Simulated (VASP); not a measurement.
Write the native input for VASP 6.6.1 that does the following.

```
Task                   : relaxation of cell and atoms
Functional             : PBE
Potentials or basis    : VASP PAW PBE potentials, release 64 (Si)
Cutoff                 : 600 eV
k mesh                 : 2 × 2 × 2, shifted
Occupations            : gaussian, width 0.1 eV
Spin                   : no spin polarisation
Dipole correction      : no
Further INCAR settings : LREAL = Auto; ALGO = Normal; EDIFF = 1e-06; ISYM = 0; IBRION = 2; EDIFFG = -0.04; NSW = 90; ISIF = 3
```

The structure of Si lies in POSCAR:

```
Si
1.0
    7.2812860000      0.0138440000     -0.2431290000
    0.0138440000      7.4715990000     -0.0584000000
   -0.2431290000     -0.0584000000      7.1523540000
Si
20
Direct
    0.0264215744      0.1542538769      0.3726032122
    0.1428111310      0.4973679409      0.7314300949
    0.6482620161      0.9380914251      0.0075094946
    0.9365668816      0.0802887424      0.0497053935
    0.5204449444      0.8341505267      0.2826010333
    0.9607561187      0.9218345831      0.6038661600
    0.1571979710      0.7940336414      0.8555070482
    0.8334679333      0.4897596619      0.6802361599
    0.5278074029      0.3795276140      0.8045624905
    0.5113558459      0.0839535836      0.5260221059
    0.4645095618      0.6135271806      0.0295824013
    0.7824665722      0.1784675419      0.6766781909
    0.3964591958      0.0100086818      0.8034715018
    0.2550241588      0.4204673070      0.1861874392
    0.9995329068      0.6317402826      0.2179226708
    0.7884440321      0.6983187198      0.4499410801
    0.7788118273      0.6455025314      0.9670440274
    0.2958277681      0.3124864799      0.4838382908
    0.1789186682      0.8910721235      0.2156390961
    0.1792825244      0.2315119658      0.9219361532
```

The input as run:

INCAR

```
SYSTEM = Si
ALGO = Normal
EDIFF = 1E-6
EDIFFG = -0.04
ENCUT = 600
GGA = PE
IBRION = 2
ISIF = 3
ISMEAR = 0
ISYM = 0
LASPH = .TRUE.
LCHARG = .FALSE.
LREAL = Auto
LWAVE = .FALSE.
NELM = 100
NSW = 90
PREC = Accurate
SIGMA = 0.1
```

KPOINTS

```
Automatic mesh
0
Gamma
  2 2 2
  0.5 0.5 0.5
```

Potentials or basis: VASP PAW PBE potentials, release 64 (Si).

Command:

```console
$ cat potpaw_PBE.64/Si/POTCAR > POTCAR
$ mpirun -np 1 vasp_std > vasp.out
```

It gave:

```yaml
Relaxed_volume: 19.61 Å³/atom
Relaxed_cell: a = 7.094 Å, b = 7.630 Å, c = 7.332 Å, α = 95.49°, β = 94.45°, γ = 84.28°
Space_group_after_relaxing_to_0.1_Å: P1 (No. 1)
Energy_gained_by_relaxing: 94.1 meV/atom
Ionic_steps: 34
Pressure_after_relaxing: -0.1 GPa
Largest_force_after_relaxing: 0.033 eV/Å
Band_gap_on_the_k_mesh: 0.01 eV (least direct gap 0.37 eV)
```

Caveat: the smearing spreads over this small gap; the atoms stand as in a frame of molecular dynamics.

Wall time 35 min on 1 thread of Intel(R) Xeon(R) Platinum 8488C (Sapphire Rapids), on a shared host, peak memory 0.53 GiB.
